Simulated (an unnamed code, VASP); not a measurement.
Ta2SiI2O: VASP beside the unnamed code

```
Ta Si I O
1.0
     2.89742   -2.89746   -0.01517
     2.89742    2.89746   -0.01517
    -2.81985    0.00000    9.51228
Ta Si I O
2 1 2 1
Direct
  0.55885 0.05886 0.94849
  0.05886 0.55885 0.94849
  0.64331 0.64331 0.11906
  0.43939 0.43939 0.70729
  0.77383 0.77383 0.38185
  0.03235 0.03235 0.89498
```

Change from the starting cell: the structure that the rattled cell fell into.

Alike in both runs: functional PBE; k mesh 10 × 10 × 4; occupations gaussian, width 0.01 eV; no spin polarisation.

The unnamed code relaxed the structure, and its values are those at the end. VASP's run is a single point on that final structure, the one shown.

|  | VASP | unnamed code |
| --- | --- | --- |
| version | VASP 6.6.1 | unnamed code |
| potentials or method | VASP PAW PBE potentials, release 64 (Ta_pv, Si, I, O) | scalar-relativistic, plane waves, PAW |
| plane-wave cutoff (eV) | 520 | 420 |
| valence electrons in the cell | 46 | 70 |

```csv
,VASP,unnamed code,unnamed code less VASP
gap on the k mesh at the Fermi level (eV),none,none,-
pressure (GPa),0.1,0.0,-0.10
rms of the force components (eV/Å),0.005,0.001,-0.0040
```

A gap of «none» marks a metal or a gap that the smearing closes. VASP's potentials hold 46 valence electrons a cell and the unnamed code's 70, so a difference there can come from the potentials and not from the codes.

Spin-orbit coupling is off throughout.

Time and hardware:

|  | VASP | unnamed code |
| --- | --- | --- |
| wall time | not given | 7.1 min |
| run on | 1 core | 1 thread |
| processor | Intel Xeon 8259CL | Intel Xeon at 2.7 GHz |
| launch command | `mpirun -np 1 vasp_std > vasp.out` | `dft run input.yaml --threads 1 --pin off --max-ram 2560MiB --backend cpu --events-out ev --progress --plain --runs-dir out` |

Each time is that of a single run on a host shared with other jobs, which can slow it. The unnamed code's time covers its whole relaxation, of 5 steps. The unnamed code was a development build. These times show the scale of the cost.
